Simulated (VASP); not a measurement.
Input of a VASP 6.6.1 run:

Contents of INCAR:

```
PREC = Accurate
ENCUT = 520
EDIFF = 1E-7
ISMEAR = 0
SIGMA = 0.15
LREAL = False
LASPH = True
NELM = 60
ALGO = Normal
ISIF = 2
LWAVE = False
LCHARG = False
GGA = PS
NBANDS = 32
```

File KPOINTS:

```
Automatic mesh
0
Gamma
  16 16 16
```

POSCAR

```
VN2
1.0
   -2.1463000240      2.1143451850      2.4552814625
    2.1463000240     -2.1143451850      2.4552814625
    2.1463000240      2.1143451850     -2.4552814625
V N
2 4
Direct
    0.2500000000      0.2500000000      0.0000000000
    0.7500000000      0.7500000000      0.0000000000
    0.1142608421      0.6142608421      0.7285216842
    0.6142608421      0.8857391579      0.5000000000
    0.8857391579      0.3857391579      0.2714783158
    0.3857391579      0.1142608421      0.5000000000
```

Potentials or basis: VASP PAW PBE potentials, release 64 (V_sv, N).

Command:

```bash
$ cat potpaw_PBE.64/V_sv/POTCAR potpaw_PBE.64/N/POTCAR > POTCAR
$ mpirun -np 1 vasp_std > vasp.out
```

Problem. What does it give for the pressure?

Solution. 1.0 GPa.

Problem. What does it give for the band gap on the k mesh?

Solution. Zero (bands 23 and 24 overlap by 0.47 eV).

Forces on the atoms (eV/Å):
```
V    0.000  0.000  0.000
V    0.000  0.000  0.000
N    0.003  0.119  0.000
N   -0.003  0.119  0.000
N   -0.003 -0.119  0.000
N    0.003 -0.119  0.000
```

Caveat: the cell differs from its parent crystal (strain +0.0075 x Voigt [1, -1, 0, 0, 0, 0]); the stress differs along the axes, from -3 to 5 GPa; the PAW data sets were made with another functional, which shifts forces and pressure a little; the run has no spin polarisation.

Time and hardware: the PBEsol single point behind this (6 atoms in its input) needed 7.7 min on one MPI rank of Intel Xeon 6975P-C (Granite Rapids). The host was shared with other jobs.
